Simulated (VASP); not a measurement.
Set up this calculation in VASP 6.6.1, as the native input.

```
Task                               : single point
Functional                         : PBE0
Potentials or basis                : VASP PAW PBE potentials, release 64 (Sc_sv, Si)
Cutoff                             : 400 eV
k mesh                             : 4 × 4 × 4
Occupations                        : fermi-dirac, width 0.1 eV
Spin                               : no spin polarisation
Dipole correction                  : no
Grid for exact exchange (PRECFOCK) : Normal
Further INCAR settings             : ALGO = Normal; EDIFF = 1e-06; NBANDS = 16
Share of exact exchange            : 0.25
```

The system is ScSi2.

```
Sc Si
1.0
     3.66000    0.00000    0.00000
    -1.83000    3.16965    0.00000
     0.00000    0.00000    3.87000
Sc Si
1 2
Direct
  0.00000 0.00000 0.00000
  0.66667 0.33333 0.50000
  0.33333 0.66667 0.50000
```

The input as run:

POSCAR

```
ScSi2
1.0
    3.6600000000      0.0000000000      0.0000000000
   -1.8300000000      3.1696529779      0.0000000000
    0.0000000000      0.0000000000      3.8700000000
Sc Si
1 2
Direct
    0.0000000000      0.0000000000      0.0000000000
    0.6666666667      0.3333333333      0.5000000000
    0.3333333333      0.6666666667      0.5000000000
```

INCAR.step1

```
SYSTEM = ScSi2
ALGO = Normal ; EDIFF = 1E-5
ENCUT = 400 ; GGA = PE
GGA_COMPAT = .FALSE. ; ISIF = 2
ISMEAR = -1 ; LASPH = .TRUE.
LCHARG = .FALSE. ; LREAL = .FALSE.
LWAVE = .TRUE. ; NBANDS = 16
NELM = 120 ; PREC = Accurate
SIGMA = 0.1
```

INCAR.step2

```
SYSTEM = ScSi2
AEXX = 0.25 ; ALGO = Normal
EDIFF = 1E-6 ; ENCUT = 400
GGA = PE ; GGA_COMPAT = .FALSE.
ISIF = 2 ; ISMEAR = -1
ISTART = 1 ; LASPH = .TRUE.
LCHARG = .FALSE. ; LHFCALC = .TRUE.
LREAL = .FALSE. ; LWAVE = .FALSE.
NBANDS = 16 ; NELM = 120
PREC = Accurate ; PRECFOCK = Normal
SIGMA = 0.1
```

KPOINTS

```
k-points
0
G
  4 4 4
  0 0 0
```

Potentials or basis: VASP PAW PBE potentials, release 64 (Sc_sv, Si).

Command:

```sh
$ cat potpaw_PBE.64/Sc_sv/POTCAR potpaw_PBE.64/Si/POTCAR > POTCAR
$ cp INCAR.step1 INCAR
$ mpirun -np 1 vasp_std > vasp.out
$ cp INCAR.step2 INCAR
$ mpirun -np 1 vasp_std > vasp.out
```

It gave:

```
Pressure               : 23.9 GPa
Band gap on the k mesh : zero (an odd number of electrons rules out a gap without spin polarisation)
```

Caveat: the k points lie up to 0.50 Å⁻¹ apart, too coarse for converged energies and pressures of a metal; the PAW data sets were made with another functional, which shifts forces and pressure a little; an odd number of electrons without spin polarisation forces a metal; a magnetic or distorted state may lie lower.

Run time: 6 min on 1 thread of Intel(R) Xeon(R) Processor (Emerald Rapids) (shared host), peak memory 0.15 GiB.
